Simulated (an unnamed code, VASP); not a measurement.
**Two plane-wave programs on MnSn3**

Contents of INCAR:

```
SYSTEM = MnSn3
  PREC = Accurate
  ENCUT = 520
  EDIFF = 1E-6
  ISMEAR = 0
  SIGMA = 0.1
  LREAL = .False.
  LASPH = .True.
  NELM = 80
  ALGO = Fast
  ISIF = 2
  LWAVE = .False.
  LCHARG = .False.
  GGA = PE
  NBANDS = 36
```

Contents of KPOINTS:

```
regular mesh
0
Gamma
  10 10 10
  0 0 0
```

POSCAR

```
MnSn3
1.0
    0.0000000000      3.4054810063      3.4054810063
    3.4054810063      0.0000000000      3.4054810063
    3.4054810063      3.4054810063      0.0000000000
Sn Mn
3 1
Direct
    0.2500000000      0.2500000000      0.2500000000
    0.7500000000      0.7500000000      0.7500000000
    0.5000000000      0.5000000000      0.5000000000
    0.0000000000      0.0000000000      0.0000000000
```

Input for the unnamed code:

```yaml
crystal:
  lattice:
    - [0.0, 3.4054810063, 3.4054810063]
    - [3.4054810063, 0.0, 3.4054810063]
    - [3.4054810063, 3.4054810063, 0.0]
  atoms:
    - { symbol: Sn, position: [0.25, 0.25, 0.25] }
    - { symbol: Sn, position: [0.75, 0.75, 0.75] }
    - { symbol: Sn, position: [0.5, 0.5, 0.5] }
    - { symbol: Mn, position: [0.0, 0.0, 0.0] }
basis:
  ecutwfc: 420
kpoints:
  mp_grid: { grid: [10, 10, 10] }
hamiltonian:
  xc: pbe
scf:
  occupations: { method: gaussian, width: 0.1 }
  lower_state_search: "off"
output:
  forces: true
  stress: true
  eigenvalues: true
```

Alike in both runs: task single point; functional PBE; k mesh 10 × 10 × 10; occupations gaussian, width 0.1 eV; no spin polarisation.

|  | VASP | unnamed code |
| --- | --- | --- |
| version | VASP 6.6.1 | unnamed code |
| potentials or method | VASP PAW PBE potentials, release 64 (Sn_d, Mn_pv) | scalar-relativistic, plane waves, PAW |
| plane-wave cutoff (eV) | 520 | 420 |
| valence electrons in the cell | 55 | 57 |

|  | VASP | unnamed code | unnamed code less VASP |
| --- | --- | --- | --- |
| gap on the k mesh at the Fermi level (eV) | none | none | - |
| pressure (GPa) | 8.9 | 8.9 | +0.02 |

A gap of «none» marks a metal or a gap that the smearing closes. With one functional, cell and mesh, what is left measures potentials, basis and numerics. VASP's potentials hold 55 valence electrons a cell and the unnamed code's 57, so a difference there can come from the potentials and not from the codes.

How long it took:

- unnamed code: 14 s of wall time on 1 thread of an Intel Xeon at 2.5 GHz (Skylake/Cascade Lake), started by `dft run input.yaml --threads 1 --pin off --max-ram 2560MiB --backend cpu --events-out ev --progress --plain --runs-dir out`.

Each time is that of a single run on a host shared with other jobs, which can slow it. A run may also have computed things that aren't shown. The unnamed code was a development build. These times show the scale of the cost.
